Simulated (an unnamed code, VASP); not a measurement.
One calculation of WSe2, two programs

INCAR

```
SYSTEM = WSe2
PREC = Accurate ; ENCUT = 520
EDIFF = 1E-6 ; ISMEAR = 0
SIGMA = 0.05 ; LREAL = .False.
LASPH = .True. ; NELM = 80
ALGO = Normal ; ISIF = 2
LWAVE = .False. ; LCHARG = .False.
LDIPOL = .True. ; IDIPOL = 3
DIPOL = 0.5 0.5 0.398 ; GGA = PE
IVDW = 12 ; NBANDS = 35
```

Contents of KPOINTS:

```
regular mesh
0
Gamma
  9 9 1
  0 0 0
```

POSCAR

```
WSe2
1.0
    3.2854928007      0.0000000000      0.0000000000
   -1.6427464003      2.8453202293      0.0000000000
    0.0000000000      0.0000000000     24.2386464730
Se W
4 2
Direct
    0.3333333333      0.6666666667      0.1856539310
    0.3333333333      0.6666666667      0.3246601763
    0.6666666667      1.3333333333      0.4715330639
    0.6666666667      1.3333333333      0.6105393092
    0.6666666667      0.3333333333      0.2551570536
    1.0000000000      1.0000000000      0.5410361865
```

Input for the unnamed code:

```yaml
crystal:
  lattice:
    - [3.2854928007, 0.0, 0.0]
    - [-1.6427464003, 2.8453202293, 0.0]
    - [0.0, 0.0, 24.238646473]
  atoms:
    - { symbol: Se, position: [0.3333333333, 0.6666666667, 0.185653931] }
    - { symbol: W, position: [0.6666666667, 0.3333333333, 0.2551570536] }
    - { symbol: Se, position: [0.3333333333, 0.6666666667, 0.3246601763] }
    - { symbol: Se, position: [0.6666666667, 1.3333333333, 0.4715330639] }
    - { symbol: W, position: [1.0, 1.0, 0.5410361865] }
    - { symbol: Se, position: [0.6666666667, 1.3333333333, 0.6105393092] }
basis:
  ecutwfc: 420
kpoints:
  mp_grid: { grid: [9, 9, 1] }
hamiltonian:
  xc: pbe
  pseudopotentials: { kind: paw, paw: { folder: soft_1 } }
  dispersion: d3bj
scf:
  occupations: { method: gaussian, width: 0.05 }
output:
  forces: true
  eigenvalues: true
efield:
  axis: 3
  dipole_correction: true
  ramp_width: 0.04
```

Alike in both runs: task single point; functional PBE; dispersion D3(BJ); k mesh 9 × 9 × 1; occupations gaussian, width 0.05 eV; no spin polarisation.

```csv
,VASP,unnamed code
version,VASP 6.6.1,unnamed code
potentials or method,"VASP PAW PBE potentials, release 64 (Se, W_sv)","scalar-relativistic, plane waves, PAW"
plane-wave cutoff (eV),520,420
valence electrons in the cell,52,92
```

The unnamed code gave:

* gap on the k mesh at the Fermi level (eV): 1.56
* least direct gap on the mesh (eV): 1.65
* rms of the force components (eV/Å): 0.032

Question: Which values does VASP return?

Answer: gap on the k mesh at the Fermi level (eV): 1.57; least direct gap on the mesh (eV): 1.65; rms of the force components (eV/Å): 0.048.

VASP's potentials hold 52 valence electrons a cell and the unnamed code's 92, so a difference there can come from the potentials and not from the codes.

Neither program's run includes spin-orbit coupling.

Time and hardware:

|  | unnamed code | VASP |
| --- | --- | --- |
| wall time | 18 s | not given |
| run on | 1 thread | 1 core |
| processor | Arm Neoverse V2 | AMD EPYC 7R13 (Zen 3) |
| launch command | `dft run input.yaml --threads 1 --pin off --max-ram 3072MiB --backend cpu --events-out ev --progress --plain --runs-dir out` | `mpirun -np 1 vasp_std > vasp.out` |

Each time is that of a single run on a host shared with other jobs, which can slow it. A time includes anything else that the run computed. The unnamed code was a development build.
